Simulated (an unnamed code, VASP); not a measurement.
**Two plane-wave programs on ZnS**

INCAR

```
SYSTEM = ZnS
  PREC = Accurate
  ENCUT = 520
  EDIFF = 1E-6
  ISMEAR = 1
  SIGMA = 0.1
  LREAL = .False.
  LASPH = .True.
  NELM = 150
  ALGO = Normal
  ISIF = 2
  LWAVE = .False.
  LCHARG = .True.
  LDAU = .True.
  LDAUTYPE = 2
  LDAUL = 2 -1
  LDAUU = 4 0
  LDAUJ = 0 0
  LDAUPRINT = 1
  GGA = PS
  LELF = .True.
  LVHAR = .True.
  NBANDS = 36
```

Contents of KPOINTS:

```
Automatic mesh
0
Gamma
  6 6 6
  0 0 0
```

Contents of POSCAR:

```
ZnS
1.0
    9.6066560000      0.0000000000      0.0000000000
    8.8526620266      3.7307123375      0.0000000000
    8.8526620266      1.7891633588      3.2736995923
Zn S
3 3
Direct
    0.9999700000      0.9999700000      0.9999700000
    0.2222700000      0.2222700000      0.2222700000
    0.4446100000      0.4446100000      0.4446100000
    0.0832700000      0.0832700000      0.0832700000
    0.5278400000      0.5278400000      0.5278400000
    0.3053600000      0.3053600000      0.3053600000
```

Input for the unnamed code:

```yaml
crystal:
  lattice:
    a: 9.606656
    b: 9.606656
    c: 9.606656
    alpha: 22.85166
    beta: 22.85166
    gamma: 22.85166
  atoms:
    - { symbol: Zn, position: [0.99997, 0.99997, 0.99997] }
    - { symbol: Zn, position: [0.22227, 0.22227, 0.22227] }
    - { symbol: Zn, position: [0.44461, 0.44461, 0.44461] }
    - { symbol: S, position: [0.08327, 0.08327, 0.08327] }
    - { symbol: S, position: [0.52784, 0.52784, 0.52784] }
    - { symbol: S, position: [0.30536, 0.30536, 0.30536] }
basis:
  ecutwfc: 450.0
kpoints:
  mp_grid:
    grid: [6, 6, 6]
hamiltonian:
  xc: pbesol
  hubbard:
    - { species: Zn, l: d, u_eff: 4.0 }
scf:
  occupations:
    method: cold
output:
  eigenvalues: true
```

Alike in both runs: task single point; functional PBEsol; k mesh 6 × 6 × 6; no spin polarisation; Hubbard terms Zn d U = 4.0 eV.

|  | VASP | unnamed code |
| --- | --- | --- |
| version | VASP 6.6.1 | unnamed code |
| potentials or method | VASP PAW PBE potentials, release 64 (Zn, S), cutoff 520 eV | plane waves, PAW |
| occupations | methfessel-paxton of order 1, width 0.1 eV | cold |
| valence electrons in the cell | 54 | 54 |

The unnamed code gave:

| Property | Result |
| --- | --- |
| gap on the k mesh at the Fermi level (eV) | 2.20 |

Q: What did VASP give for the same quantities?

A: gap on the k mesh at the Fermi level (eV): 2.32.

VASP's potentials were made for PBE, not for PBEsol. The programs project onto different local orbitals, so the same U acts differently, and such runs can settle in different states.
